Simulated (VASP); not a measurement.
Here is a VASP 6.6.1 calculation.

Contents of POSCAR:

```
GaN
1.0
    0.0000000000      2.2714420665      2.2714420665
    2.2714420665      0.0000000000      2.2714420665
    2.2714420665      2.2714420665      0.0000000000
Ga N
1 1
Direct
    0.0000000000      0.0000000000      0.0000000000
    0.2500000000      0.2500000000      0.2500000000
```

The input INCAR.step1:

```
ALGO = Normal
EDIFF = 1E-8
ENCUT = 500
GGA = PE
ISMEAR = 0
LASPH = True
LCHARG = False
LREAL = False
LWAVE = True
NELM = 80
PREC = Accurate
SIGMA = 0.01
```

Contents of INCAR.step2:

```
ALGO = Exact
EDIFF = 1E-8
ENCUT = 500
GGA = PE
ISMEAR = 0
ISTART = 1
LASPH = True
LCHARG = False
LOPTICS = True
LREAL = False
LWAVE = True
NBANDS = 106
NELM = 1
PREC = Accurate
SIGMA = 0.01
```

INCAR.step3

```
ALGO = EVGW0
EDIFF = 1E-8
ENCUT = 500
ENCUTGW = 150.0
GGA = PE
ISMEAR = 0
ISTART = 1
LASPH = True
LCHARG = False
LREAL = False
LWAVE = False
NBANDS = 106
NBANDSGW = 17
NELMGW = 1
NOMEGA = 96
OMEGAMAX = 20
PREC = Accurate
PRECFOCK = Fast
SIGMA = 0.01
```

Contents of KPOINTS:

```
k-points
0
Gamma
  6 6 6
```

Potentials or basis: VASP PAW PBE potentials, release 64 (Ga_d_GW, N_GW).

Command:

```sh
$ cat potpaw_PBE.64/Ga_d_GW/POTCAR potpaw_PBE.64/N_GW/POTCAR > POTCAR
$ cp INCAR.step1 INCAR
$ mpirun -np 1 vasp_std > vasp.out
$ cp INCAR.step2 INCAR
$ mpirun -np 1 vasp_std > vasp.out
$ cp INCAR.step3 INCAR
$ mpirun -np 1 vasp_std > vasp.out
```

Task: Estimate the quasiparticle gap.

Result: 2.64 eV.

Task: Predict the least direct quasiparticle gap.

Result: 2.64 eV.

Task: Estimate the band gap of the starting levels on the mesh.

Result: 1.57 eV.

Task: Estimate the least direct gap of the starting levels on the mesh.

Result: 1.57 eV.

Caveat: the k points lie up to 0.40 Å⁻¹ apart; bands, screening cutoff and mesh are small and nothing is extrapolated, so the quasiparticle values aren't converged; the structure was generated, so it needn't be the stable form of GaN.

Run time: the VASP run behind this (2 atoms in its input) took 6.2 min (wall time) on one MPI rank of AMD EPYC 9R45 (Zen 5). The host was shared with other jobs, which can slow a run.
